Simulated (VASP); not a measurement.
The system is SiGe3.

```
CELL_PARAMETERS angstrom
5.55000 0.00000 0.00000
0.00000 5.55000 0.00000
0.00000 0.00000 5.55000
ATOMIC_POSITIONS crystal
Si 0.00000 0.00000 0.00000
Si 0.75000 0.25000 0.75000
Ge 0.00000 0.50000 0.50000
Ge 0.50000 0.00000 0.50000
Ge 0.50000 0.50000 0.00000
Ge 0.25000 0.25000 0.25000
Ge 0.25000 0.75000 0.75000
Ge 0.75000 0.75000 0.25000
```

| Property | Result |
| --- | --- |
| Program | VASP 6.6.1 |
| Task | relaxation of volume and atoms at fixed shape |
| Functional | LDA |
| Potentials or basis | VASP PAW LDA potentials, release 64 (Si, Ge_d) |
| Cutoff | 600 eV |
| k mesh | 6 × 6 × 6 |
| Occupations | gaussian, width 0.02 eV |
| Spin | no spin polarisation |

At the start: pressure 0.6 GPa; volume 21.37 Å³/atom.

How do energy, volume and symmetry change on relaxing?

Over 5 steps the energy falls by 5.6 meV/atom and the volume is 21.50 Å³/atom (+0.6 %); space group R-3m (No. 166, to 0.1 Å) before and after.

Step by step:
```
step  energy change (eV)  largest force (eV/Å)  pressure (GPa)  volume (Å³)
   1              0.0000                0.4179            0.55       170.95
   2             -0.0408                0.1130           -0.34       172.78
   3             -0.0421                0.0576           -0.52       173.18
   4             -0.0440                0.0193            0.20       171.53
   5             -0.0445                0.0038           -0.01       172.01
```

Final structure:
```
Si Ge
1.0
     5.56141    0.00000    0.00000
     0.00000    5.56141    0.00000
     0.00000    0.00000    5.56141
Si Ge
2 6
Cartesian
  5.5472 0.0142 5.5472
  4.1853 1.3761 4.1853
  5.5458 2.7651 2.7963
  2.7963 0.0156 2.7963
  2.7963 2.7651 5.5458
  1.3748 1.3748 1.3748
  1.3748 4.1866 4.1866
  4.1866 4.1866 1.3748
```

Time and hardware: the LDA cell relaxation behind this (8 atoms in its input) took 19 min (wall time) on one MPI rank of AMD EPYC 9755. The command was `mpirun -np 1 vasp_std > vasp.out`. The host was shared, so the time is rough.
